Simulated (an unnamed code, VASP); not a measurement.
## AlN in VASP and in the unnamed code

```
CELL_PARAMETERS angstrom
2.97588 -0.02745 -0.08737
-1.51171 2.72621 -0.00319
-0.28001 -0.17347 10.07976
ATOMIC_POSITIONS crystal
Al 0.32912 0.65751 0.00509
Al 0.34628 0.65854 0.51362
Al 0.66421 0.34766 0.23801
Al 0.67318 0.33935 0.73923
N 0.31573 0.64797 0.18931
N 0.30922 0.65477 0.69694
N 0.67559 0.34827 0.44151
N 0.68667 0.34593 0.94629
```

Change from the starting cell: all atoms moved at random, sigma 0.05 Å a component, cell strained at random, sigma 0.03.

Alike in both runs: task single point; functional r2SCAN; k mesh 12 × 12 × 2; occupations gaussian, width 0.05 eV; no spin polarisation.

|  | VASP | unnamed code |
| --- | --- | --- |
| version | VASP 6.6.1 | unnamed code |
| potentials or method | VASP PAW PBE potentials, release 64 (Al, N) | scalar-relativistic, plane waves, PAW |
| plane-wave cutoff (eV) | 520 | 500 |
| valence electrons in the cell | 32 | 32 |

```tsv
	VASP	unnamed code	unnamed code less VASP
gap on the k mesh at the Fermi level (eV)	4.19	4.15	-0.038
least direct gap on the mesh (eV)	4.19	4.15	-0.038
pressure (GPa)	10.5	10.8	+0.25
traceless stress, the component that is largest in VASP (GPa)	22.91	22.55	-0.358
rms of the force components (eV/Å)	1.814	1.796	-0.0175
```

VASP's potentials were made for PBE, not for r2SCAN. Atom by atom the forces differ by 0.024 eV/Å (rms over components). With one functional, cell and mesh, what is left measures potentials, basis and numerics.

Time and hardware:

|  | VASP | unnamed code |
| --- | --- | --- |
| wall time | not given | 48 s |
| run on | 1 core | 1 thread |
| processor | virtual AMD Turin | Arm Neoverse V2 |
| launch command | `mpirun -np 1 vasp_std > vasp.out` | `dft run input.yaml --threads 1 --pin off --max-ram 2560MiB --backend cpu --events-out ev --progress --plain --runs-dir out` |

Each time is that of a single run on a host shared with other jobs, which can slow it. A run may also have computed things that aren't shown. The unnamed code was a development build.
